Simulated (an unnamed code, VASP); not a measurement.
**Cs in VASP and in the unnamed code**

```
Cs
1.0
     0.00000    3.94834    3.94834
     3.94834    0.00000    3.94834
     3.94834    3.94834    0.00000
Cs
1
Cartesian
  0.0000 0.0000 0.0000
```

Alike in both runs: task relaxation of cell and atoms; functional PBEsol; k mesh 12 × 12 × 12; occupations gaussian, width 0.1 eV; no spin polarisation.

```csv
,VASP,unnamed code
version,VASP 6.6.1,unnamed code
potentials or method,"VASP PAW PBE potentials, release 64 (Cs_sv)","scalar-relativistic, plane waves, PAW"
plane-wave cutoff (eV),500,420
valence electrons in the cell,9,9
```

VASP gave:

```
gap on the k mesh at the Fermi level, each at its own relaxed structure (eV)  : none
relaxed volume (Å³/atom)                                                      : 108.47
relaxed length of the cell vector where the two differ most in proportion (Å) : 5.353
```

Q: Which values does the unnamed code return?

A: gap on the k mesh at the Fermi level, each at its own relaxed structure (eV): none; relaxed volume (Å³/atom): 109.58; relaxed length of the cell vector where the two differ most in proportion (Å): 5.371.

VASP's potentials were made for PBE, not for PBEsol. A gap of «none» marks a metal or a gap that the smearing closes.

Neither program's run includes spin-orbit coupling.
